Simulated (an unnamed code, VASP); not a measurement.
**Two plane-wave programs on BeGa3**

```
CELL_PARAMETERS angstrom
4.02010 0.00000 0.00000
0.00000 4.02010 0.00000
0.00000 0.00000 4.02010
ATOMIC_POSITIONS crystal
Be 0.00000 0.00000 0.00000
Ga 0.00000 0.50000 0.50000
Ga 0.50000 0.00000 0.50000
Ga 0.50000 0.50000 0.00000
```

Alike in both runs: functional PBE; k mesh 4 × 4 × 4; occupations gaussian, width 0.1 eV; no spin polarisation.

The unnamed code relaxed the structure, and its values are those at the end. VASP's run is a single point on that final structure, the one shown.

|  | VASP | unnamed code |
| --- | --- | --- |
| version | VASP 6.6.1 | unnamed code |
| potentials or method | VASP PAW PBE potentials, release 64 (Be, Ga_d) | scalar-relativistic, plane waves, PAW |
| plane-wave cutoff (eV) | 520 | 420 |
| valence electrons in the cell | 41 | 41 |

The unnamed code gave:

| Property | Result |
| --- | --- |
| gap on the k mesh at the Fermi level (eV) | none |
| pressure (GPa) | 0.1 |

Task: Estimate VASP's values.

Result: gap on the k mesh at the Fermi level (eV): none; pressure (GPa): 0.2.

A gap of «none» marks a metal or a gap that the smearing closes.

The k mesh is coarse, so the values compare programs but aren't converged.

How long it took:

- unnamed code: 3.8 s of wall time on 1 thread of an AMD EPYC 7B13 (Zen 3), started by `dft run input.yaml --threads 1 --pin off --max-ram 2560MiB --backend cpu --events-out ev --progress --plain --runs-dir out`.

Each run was timed once on a shared host, so it is rough. The unnamed code's time covers its whole relaxation, of 4 steps. The unnamed code was a development build. These times show the scale of the cost.
